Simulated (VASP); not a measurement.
A run of VASP 6.6.1 is set up as follows.

File INCAR:

```
SYSTEM = BaNa3
PREC     = Accurate       ! precision mode
ENCUT    = 500            ! plane-wave cutoff, eV
EDIFF    = 1E-6           ! SCF threshold, eV
ISMEAR   = -1             ! smearing method
SIGMA    = 0.1            ! smearing width, eV
LREAL    = .FALSE.        ! projectors in reciprocal space
LASPH    = .TRUE.         ! aspherical terms in the spheres
NELM     = 120            ! most SCF steps
ALGO     = Normal         ! electronic algorithm
ISIF     = 2              ! what is computed and relaxed
LWAVE    = .FALSE.        ! write WAVECAR
LCHARG   = .FALSE.        ! write CHGCAR
NBANDS   = 24             ! bands
GGA_COMPAT= .FALSE.
```

File KPOINTS:

```
regular mesh
0
G
  4 4 4
  0 0 0
```

POSCAR

```
BaNa3
1.0
    5.5318649065      0.0000000000      0.0000000000
    0.0000000000      5.5318649065      0.0000000000
    0.0000000000      0.0000000000      5.5318649065
Ba Na
1 3
Direct
    0.0000000000      0.0000000000      0.0000000000
    0.0000000000      0.5000000000      0.5000000000
    0.5000000000      0.0000000000      0.5000000000
    0.5000000000      0.5000000000      0.0000000000
```

Potentials or basis: VASP PAW LDA potentials, release 64 (Ba_sv, Na_pv).

Launch:

```bash
$ cat potpaw_LDA.64/Ba_sv/POTCAR potpaw_LDA.64/Na_pv/POTCAR > POTCAR
$ mpirun -np 1 vasp_std > vasp.out
```

(1) What does it give for the band gap on the k mesh?

(2) Estimate the pressure.

## Answers

(1) zero (an odd number of electrons rules out a gap without spin polarisation).

(2) -0.2 GPa.

Caveat: spin-orbit coupling is left out, which moves the levels of the heavy elements.

Cost: the LDA single point behind this (4 atoms in its input) took 55 s of wall time on one MPI rank of Intel Xeon 8481C. The host was shared with other jobs, which can slow a run.
